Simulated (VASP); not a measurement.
Sc12H4C, 17 atoms in the cell. The cell holds a slab with vacuum, 17 atoms: a = 6.620 Å, b = 6.620 Å, c = 17.276 Å, α = 90.00°, β = 90.00°, γ = 60.00°. 

| Property | Result |
| --- | --- |
| Program | VASP 6.6.1 |
| Task | single point |
| Functional | PBE |
| Dispersion | D3(BJ) |
| Potentials or basis | VASP PAW PBE potentials, release 64 (Sc_sv, C, H) |
| Cutoff | 520 eV |
| k mesh | 4 × 4 × 1 |
| Occupations | gaussian, width 0.1 eV |
| Spin | no spin polarisation |
| Dipole correction | no |
| Further INCAR settings | ALGO = Normal; EDIFF = 1e-06; NBANDS = 84; NELMDL = -8 |

Potentials or basis: VASP PAW PBE potentials, release 64 (Sc_sv, C, H).

Command:

```bash
$ cat potpaw_PBE.64/Sc_sv/POTCAR potpaw_PBE.64/C/POTCAR potpaw_PBE.64/H/POTCAR > POTCAR
$ mpirun -np 1 vasp_std > vasp.out
```

Hardware: 1 thread of Oxide Virtual Turin-like Processor (shared host).

**Question.** How long does it take, and how much memory?

**Answer.** Wall time 17 min on 1 thread of Oxide Virtual Turin-like Processor (shared host), peak memory 0.83 GiB. Counts: scf iterations 30, k points 10.
